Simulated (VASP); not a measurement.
# YNb6Sn6 (P6/mmm) in VASP: electric field gradients with PBE

Aim: the electric field gradients of YNb6Sn6 with PBE.

Program: VASP 6.6.1. These are calculated values, not measurements. Logs are shortened: lines on timing, memory, paths and dates and some standing lists are left out, and cuts for length are marked.

### 1 The cell of the first run

The structure is hexagonal, space group P6/mmm (No. 191). Conventional cell: a = 5.750 Å, b = 5.750 Å, c = 9.500 Å, α = 90.00°, β = 90.00°, γ = 120.00°. Within 4.1 Å of Y (site symmetry 6/mmm) lie 8 Sn at 3.13 to 3.32 Å and 12 Nb at 3.72 Å. Within 3.8 Å of Nb (site symmetry 2mm) lie 4 Nb at 2.87 Å and 6 Sn at 2.89 to 2.97 Å and 2 Y at 3.72 Å. Sn (site symmetry 6mm) has 6 Nb at 2.97 Å and 1 Y at 3.13 Å and 7 Sn at 3.24 to 3.69 Å within 3.9 Å. Within 3.8 Å of Sn (site symmetry -6m2) lie 6 Nb at 2.90 Å and 9 Sn at 3.32 to 3.69 Å. Sn (site symmetry -6m2) has 6 Nb at 2.89 Å and 3 Y at 3.32 Å and 3 Sn at 3.32 Å within 3.8 Å.

### 2 Electric field gradients, PBE

Contents of INCAR:

```
SYSTEM = YNb6Sn6
PREC = Accurate
ENCUT = 520
EDIFF = 1E-8
ISMEAR = -1
SIGMA = 0.05
LREAL = .FALSE.
LASPH = .TRUE.
NELM = 60
ALGO = Normal
ISIF = 2
LWAVE = .FALSE.
LCHARG = .FALSE.
GGA = PE
LEFG = .TRUE.
NBANDS = 98
KPAR = 4
```

Contents of KPOINTS:

```
Automatic mesh
0
G
  7 7 4
  0 0 0
```

Contents of POSCAR:

```
YNb6Sn6
1.0
    5.7497987587      0.0000000000      0.0000000000
   -2.8748993793      4.9794717917      0.0000000000
    0.0000000000      0.0000000000      9.5003000000
Y Nb Sn
1 6 6
Direct
    0.0000000000      0.0000000000      0.5000000000
    0.5000000000      0.0000000000      0.2507400000
    0.5000000000      0.5000000000      0.2507400000
    0.0000000000      0.5000000000      0.2507400000
    0.0000000000      0.5000000000      0.7492600000
    0.5000000000      0.5000000000      0.7492600000
    0.5000000000      0.0000000000      0.7492600000
    0.0000000000      0.0000000000      0.1704600000
    0.0000000000      0.0000000000      0.8295400000
    0.6666666667      0.3333333333      0.0000000000
    0.3333333333      0.6666666667      0.0000000000
    0.6666666667      0.3333333333      0.5000000000
    0.3333333333      0.6666666667      0.5000000000
```

Potentials or basis: VASP PAW PBE potentials, release 64 (Y_sv, Nb_sv, Sn_d).

On the command line:

```bash
$ cat potpaw_PBE.64/Y_sv/POTCAR potpaw_PBE.64/Nb_sv/POTCAR potpaw_PBE.64/Sn_d/POTCAR > POTCAR
$ mpirun -np 4 vasp_std > vasp.out
```

OUTCAR:

```text
SYSTEM = YNb6Sn6
   PREC = Accurate
   ENCUT = 520
   EDIFF = 1E-8
   ISMEAR = -1
   LREAL = .FALSE.
   LASPH = .TRUE.
   NELM = 60
   ISIF = 2
   GGA = PE

 ion  position               nearest neighbor table
   1  0.000  0.000  0.500-   8 3.13   9 3.13  12 3.32  13 3.32  13 3.32  12 3.32  12 3.32  13 3.32

   2  0.500  0.000  0.251-   3 2.87   3 2.87   4 2.87   4 2.87  12 2.89  13 2.89  10 2.90  11 2.90
                             8 2.97   8 2.97
   3  0.500  0.500  0.251-   2 2.87   2 2.87   4 2.87   4 2.87  12 2.89  13 2.89  10 2.90  11 2.90
                             8 2.97   8 2.97
   4  0.000  0.500  0.251-   3 2.87   3 2.87   2 2.87   2 2.87  12 2.89  13 2.89  10 2.90  11 2.90
                             8 2.97   8 2.97
   5  0.000  0.500  0.749-   6 2.87   6 2.87   7 2.87   7 2.87  12 2.89  13 2.89  10 2.90  11 2.90
                             9 2.97   9 2.97
   6  0.500  0.500  0.749-   7 2.87   7 2.87   5 2.87   5 2.87  12 2.89  13 2.89  10 2.90  11 2.90
                             9 2.97   9 2.97
   7  0.500  0.000  0.749-   6 2.87   6 2.87   5 2.87   5 2.87  12 2.89  13 2.89  10 2.90  11 2.90
                             9 2.97   9 2.97
   8  0.000  0.000  0.170-   4 2.97   4 2.97   2 2.97   2 2.97   3 2.97   3 2.97   1 3.13   9 3.24
                            11 3.69  10 3.69  11 3.69  10 3.69  11 3.69  10 3.69
   9  0.000  0.000  0.830-   5 2.97   5 2.97   7 2.97   7 2.97   6 2.97   6 2.97   1 3.13   8 3.24
                            11 3.69  10 3.69  11 3.69  10 3.69  11 3.69  10 3.69
  10  0.667  0.333  0.000-   2 2.90   7 2.90   5 2.90   4 2.90   6 2.90   3 2.90  11 3.32  11 3.32
                            11 3.32   8 3.69   9 3.69   8 3.69   9 3.69   8 3.69   9 3.69
  11  0.333  0.667  0.000-   2 2.90   7 2.90   5 2.90   4 2.90   6 2.90   3 2.90  10 3.32  10 3.32
                            10 3.32   8 3.69   9 3.69   9 3.69   8 3.69   9 3.69   8 3.69
  12  0.667  0.333  0.500-   2 2.89   7 2.89   5 2.89   4 2.89   6 2.89   3 2.89   1 3.32  13 3.32
                            13 3.32   1 3.32   1 3.32  13 3.32
  13  0.333  0.667  0.500-   2 2.89   7 2.89   5 2.89   4 2.89   6 2.89   3 2.89   1 3.32  12 3.32
                            12 3.32   1 3.32   1 3.32  12 3.32

  LATTYP: Found a hexagonal cell.
 ALAT       =     5.7497987587
 C/A-ratio  =     1.6522839144

  Lattice vectors:

 A1 = (   5.7497987587,   0.0000000000,   0.0000000000)
 A2 = (  -2.8748993793,   4.9794717917,   0.0000000000)
 A3 = (   0.0000000000,   0.0000000000,   9.5003000000)

Analysis of symmetry for initial positions (statically):
=====================================================================
 Subroutine PRICEL returns:
 Original cell was already a primitive cell.

 Routine SETGRP: Setting up the symmetry group for a
 hexagonal supercell.

 Subroutine GETGRP returns: Found 24 space group operations
 (whereof 24 operations were pure point group operations)
 out of a pool of 24 trial point group operations.

The static configuration has the point symmetry D_6h.

Analysis of symmetry for dynamics (positions and initial velocities):
=====================================================================
 Subroutine PRICEL returns:
 Original cell was already a primitive cell.

 Routine SETGRP: Setting up the symmetry group for a
 hexagonal supercell.

 Subroutine GETGRP returns: Found 24 space group operations
 (whereof 24 operations were pure point group operations)
 out of a pool of 24 trial point group operations.

The dynamic configuration has the point symmetry D_6h.

 Subroutine INISYM returns: Found 24 space group operations
 (whereof 24 operations are pure point group operations),
 and found     1 'primitive' translations

----------------------------------------------------------------------------------------

                                     Primitive cell

  volume of cell :     272.0027

  direct lattice vectors                    reciprocal lattice vectors
     5.749798759  0.000000000  0.000000000     0.173919130  0.100412257  0.000000000
    -2.874899379  4.979471792  0.000000000     0.000000000  0.200824513  0.000000000
     0.000000000  0.000000000  9.500300000     0.000000000  0.000000000  0.105259834

  length of vectors
     5.749798759  5.749798759  9.500300000     0.200824513  0.200824513  0.105259834

  position of ions in fractional coordinates (direct lattice)
     0.000000000  0.000000000  0.500000000
     0.500000000  0.000000000  0.250740000
     0.500000000  0.500000000  0.250740000
     1.000000000  0.500000000  0.250740000
     1.000000000  0.500000000  0.749260000
     0.500000000  0.500000000  0.749260000
     0.500000000  0.000000000  0.749260000
     0.000000000  0.000000000  0.170460000
     0.000000000  0.000000000  0.829540000
     0.666666667  0.333333333  0.000000000
     0.333333333  0.666666667  0.000000000
     0.666666667  0.333333333  0.500000000
     0.333333333  0.666666667  0.500000000

  ion indices of the primitive-cell ions
   primitive index   ion index
                 1           1
                 2           2
[... 95 lines left out ...]
   EMIN   =  10.00;   EMAX   =-10.00  energy-range for DOS
   EFERMI =   0.00;   METHOD = LEGACY
   ISMEAR =    -1;   SIGMA  =   0.05  broadening in eV -4-tet -1-fermi 0-gaus
   EFERMI_NEDOS =   21; number of points for ismear=-14 and -15
   IALGO  =     38    algorithm
   IMIX   =      4    mixing-type and parameters
     AMIX     =   0.40;   BMIX     =  1.00
     AMIX_MAG =   1.60;   BMIX_MAG =  1.00
  volume/ion in A,a.u.               =      20.92       141.20
  Fermi-wavevector in a.u.,A,eV,Ry     =   1.407880  2.660508 26.968481  1.982127
  Thomas-Fermi vector in A             =   2.530095
   LORBIT       =      0    0 simple, 1 ext, 2 COOP (PROOUT), +10 PAW based schemes
   GGA     = PE    functional components
   LHFCALC =     F    Hartree Fock is set to
   AEXX    =    0.0000 exact exchange contribution
   IVDW    =     0    specifies the selected vdW correction
   LEPSILON=     F    determine dielectric tensor
   LRPA    =     F    only Hartree local field effects (RPA)
 non-spin polarized calculation
  energy-cutoff  :      520.00
  volume of cell :      272.00
 maximum number of plane-waves:      7367
 NGX is ok and might be reduce to    48
   NGX = 21   NGY = 21   NGZ = 35

 number of electron     173.0000004 magnetization

 Free energy of the ion-electron system (eV)
  ---------------------------------------------------
  ext. energy  EPLUGINS =         0.00000000
  ---------------------------------------------------
  free energy    TOTEN  =       -94.77854263 eV

  energy without entropy =      -94.74185922  energy(sigma->0) =      -94.76020093

 E-fermi :   9.9253     XC(G=0): -11.6037

 val. band max:        9.9211344368   @ k =   0.2857   0.1429   0.0000
 cond. band min:       9.9405391920   @ k =   0.4286   0.1429   0.0000
 fundamental gap:      0.0194047551
 Fermi energy:         9.9253363799

 k-point     1 :       0.0000    0.0000    0.0000
  band No.  band energies     occupation
      1     -44.8856      2.00000
      2     -44.8852      2.00000
      3     -44.7376      2.00000
      4     -44.7376      2.00000
      5     -44.7376      2.00000
      6     -44.7376      2.00000
[... 2413 lines left out ...]
     97      11.9250      0.00000
     98      12.0612      0.00000

------------------------ aborting loop because EDIFF is reached ----------------------------------------

  FORCE on cell =-STRESS in cart. coord.  units (eV):
  Direction    XX          YY          ZZ          XY          YZ          ZX
  --------------------------------------------------------------------------------------
  -------------------------------------------------------------------------------------
  Total        5.7291081      5.7291081      7.8185026      0.0000000     -0.0000000     -0.0000000
  in kB       33.7461600     33.7461600     46.0533179      0.0000000     -0.0000000     -0.0000000
  external PRESSURE =      37.8485460 kB  Pullay stress =       0.0000000 kB

 VOLUME and BASIS-vectors are now :
 -----------------------------------------------------------------------------
  energy-cutoff  :      520.00
  volume of cell :      272.00
      direct lattice vectors                 reciprocal lattice vectors
     5.749798759  0.000000000  0.000000000     0.173919130  0.100412257  0.000000000
    -2.874899379  4.979471792  0.000000000     0.000000000  0.200824513  0.000000000
     0.000000000  0.000000000  9.500300000     0.000000000  0.000000000  0.105259834

 POSITION                                       TOTAL-FORCE (eV/Angst)
 -----------------------------------------------------------------------------------
      0.00000      0.00000      4.75015         0.000000      0.000000     -0.000000
      2.87490      0.00000      2.38211         0.000000      0.000000      0.000966
      1.43745      2.48974      2.38211         0.000000     -0.000000      0.000966
     -1.43745      2.48974      2.38211         0.000000     -0.000000      0.000966
     -1.43745      2.48974      7.11819        -0.000000      0.000000     -0.000966
      1.43745      2.48974      7.11819        -0.000000      0.000000     -0.000966
      2.87490      0.00000      7.11819         0.000000     -0.000000     -0.000966
      0.00000      0.00000      1.61942        -0.000000     -0.000000     -0.032288
      0.00000      0.00000      7.88088        -0.000000      0.000000      0.032288
      2.87490      1.65982      0.00000         0.000000      0.000000     -0.000000
     -0.00000      3.31965      0.00000        -0.000000     -0.000000     -0.000000
      2.87490      1.65982      4.75015        -0.000000      0.000000     -0.000000
     -0.00000      3.31965      4.75015         0.000000      0.000000     -0.000000
 -----------------------------------------------------------------------------------
    total drift:                               -0.000000      0.000000      0.000000

  FREE ENERGIE OF THE ION-ELECTRON SYSTEM (eV)
  ---------------------------------------------------
  free  energy   TOTEN  =       -94.7785426335 eV

  energy  without entropy=      -94.7418592174  energy(sigma->0) =      -94.76020093

 Electric field gradients (V/A^2)
---------------------------------------------------------------------
 ion       V_xx      V_yy      V_zz      V_xy      V_xz      V_yz
---------------------------------------------------------------------
   1      11.959    11.959   -23.918     0.000    -0.000    -0.000
   2       9.598  -108.271    98.673     0.000    -0.000     0.000
   3     -78.804   -19.870    98.673    51.038     0.000     0.000
   4     -78.804   -19.869    98.673   -51.038    -0.000    -0.000
   5     -78.804   -19.869    98.673   -51.038    -0.000     0.000
   6     -78.804   -19.870    98.673    51.038     0.000     0.000
   7       9.598  -108.271    98.673     0.000     0.000     0.000
   8     -81.765   -81.766   163.531    -0.001    -0.000     0.000
   9     -81.765   -81.766   163.531    -0.001    -0.000     0.000
  10     128.707   128.706  -257.413    -0.001     0.000    -0.000
  11     128.707   128.706  -257.413    -0.001     0.000     0.000
  12     101.468   101.467  -202.935    -0.001     0.000    -0.000
  13     101.468   101.467  -202.935    -0.001     0.000    -0.000
---------------------------------------------------------------------

 Electric field gradients after diagonalization (V/A^2)
 (convention: |V_zz| > |V_xx| > |V_yy|)
----------------------------------------------------------------------
 ion       V_xx      V_yy      V_zz     asymmetry (V_yy - V_xx)/ V_zz
----------------------------------------------------------------------
   1      11.959    11.959   -23.918       0.000
   2      98.673     9.598  -108.271       0.823
   3      98.673     9.597  -108.270       0.823
   4      98.673     9.598  -108.271       0.823
   5      98.673     9.598  -108.271       0.823
   6      98.673     9.597  -108.270       0.823
   7      98.673     9.598  -108.271       0.823
   8     -81.767   -81.764   163.531       0.000
   9     -81.767   -81.764   163.531       0.000
  10     128.708   128.705  -257.413       0.000
  11     128.708   128.705  -257.413       0.000
  12     101.469   101.466  -202.935       0.000
  13     101.469   101.466  -202.935       0.000
----------------------------------------------------------------------

           NMR quadrupolar parameters

 Cq : quadrupolar parameter    Cq=e*Q*V_zz/h
 eta: asymmetry parameters     (V_yy - V_xx)/ V_zz
 Q  : nuclear electric quadrupole moment in mb (millibarn)
----------------------------------------------------------------------
 ion       Cq(MHz)       eta       Q (mb)
----------------------------------------------------------------------
   1      -0.058       0.000       1.000
   2      -0.262       0.823       1.000
   3      -0.262       0.823       1.000
   4      -0.262       0.823       1.000
   5      -0.262       0.823       1.000
   6      -0.262       0.823       1.000
   7      -0.262       0.823       1.000
   8       0.395       0.000       1.000
   9       0.395       0.000       1.000
  10      -0.622       0.000       1.000
  11      -0.622       0.000       1.000
  12      -0.491       0.000       1.000
  13      -0.491       0.000       1.000
----------------------------------------------------------------------
```

It took 4.4 min on 4 MPI ranks of Intel Xeon Platinum 8375C at 2.90GHz (Ice Lake), shared host; peak memory 0.73 GiB.

What came out:

- Free energy: -94.7785 eV
- Pressure: 3.8 GPa
- Largest force: 0.032 eV/Å
- Band gap on the k mesh: zero (an odd number of electrons rules out a gap without spin polarisation)
- Largest electric field gradient by atom: Y -23.9; Nb -108.3; Sn +163.5, -257.4, -202.9 (each value once) V/Å²

Forces on the atoms (eV/Å):
```
Y    0.000  0.000  0.000
Nb   0.000  0.000  0.001
Nb   0.000  0.000  0.001
Nb   0.000  0.000  0.001
Nb   0.000  0.000 -0.001
Nb   0.000  0.000 -0.001
Nb   0.000  0.000 -0.001
Sn   0.000  0.000 -0.032
Sn   0.000  0.000  0.032
Sn   0.000  0.000  0.000
Sn   0.000  0.000  0.000
Sn   0.000  0.000  0.000
Sn   0.000  0.000  0.000
```

Electric field gradients, principal values (V/Å²):
| atom | least | middle | greatest (by size) |
| --- | --- | --- | --- |
| 1 Y | 11.959 | 11.959 | -23.918 |
| 2 Nb | 9.598 | 98.673 | -108.271 |
| 3 Nb | 9.597 | 98.673 | -108.270 |
| 4 Nb | 9.598 | 98.673 | -108.271 |
| 5 Nb | 9.598 | 98.673 | -108.271 |
| 6 Nb | 9.597 | 98.673 | -108.270 |
| 7 Nb | 9.598 | 98.673 | -108.271 |
| 8 Sn | -81.764 | -81.767 | 163.531 |
| 9 Sn | -81.764 | -81.767 | 163.531 |
| 10 Sn | 128.705 | 128.708 | -257.413 |
| 11 Sn | 128.705 | 128.708 | -257.413 |
| 12 Sn | 101.466 | 101.469 | -202.935 |
| 13 Sn | 101.466 | 101.469 | -202.935 |

Caveat: the cell stands under pressure; without QUAD_EFG the Cq values of the log hold for a quadrupole moment of 1 mb, not for the nuclei; spin-orbit coupling is left out, which moves the levels of the heavy elements.
